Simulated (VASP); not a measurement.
Write the native input for VASP 6.6.1 that does the following.

- Task: single point
- Functional: PBEsol
- Potentials or basis: VASP PAW PBE potentials, release 64 (Se, W_sv, Te)
- Cutoff: 400 eV
- k mesh: 12 × 12 × 1
- Occupations: gaussian, width 0.04 eV
- Spin: no spin polarisation
- Dipole correction: yes
- Further INCAR settings: ALGO = Normal; EDIFF = 1e-06; NBANDS = 20; NELMDL = -8

The structure of TeWSe (r.ap) lies in POSCAR:

```
TeWSe
1.0
    3.3565409011      0.0000000000      0.0000000000
   -1.6782704506      2.9068496892      0.0000000000
    0.0000000000      0.0000000000     21.6800000000
Se W Te
1 1 1
Direct
    0.6666666667      0.3333333333      0.3425750613
    0.3333333333      0.6666666667      0.4175731279
    0.6666666667      0.3333333333      0.5041499055
```

The input as run:

INCAR

```
  PREC = Accurate
  ENCUT = 400
  EDIFF = 1E-6
  ISMEAR = 0
  SIGMA = 0.04
  LREAL = F
  LASPH = T
  NELM = 120
  ALGO = Normal
  ISIF = 2
  LWAVE = F
  LCHARG = F
  LDIPOL = T
  IDIPOL = 3
  DIPOL = 0.5 0.5 0.421
  GGA = PS
  NBANDS = 20
  GGA_COMPAT = F
  NELMDL = -8
```

KPOINTS

```
Automatic mesh
0
Gamma
  12 12 1
```

Potentials or basis: VASP PAW PBE potentials, release 64 (Se, W_sv, Te).

Run with:

```sh
$ cat potpaw_PBE.64/Se/POTCAR potpaw_PBE.64/W_sv/POTCAR potpaw_PBE.64/Te/POTCAR > POTCAR
$ mpirun -np 1 vasp_std > vasp.out
```

Results of the run:

| Item | Value |
| --- | --- |
| Largest force | 0.093 eV/Å |
| Band gap on the k mesh | 1.50 eV, indirect (least direct gap 1.59 eV) |

Caveat: the PAW data sets were made with another functional, which shifts forces and pressure a little; spin-orbit coupling is left out, which moves the levels of the heavy elements.

Run time: 79 s on 1 thread of AMD EPYC 7R13 Processor (Zen 3) (shared host), peak memory 0.26 GiB.
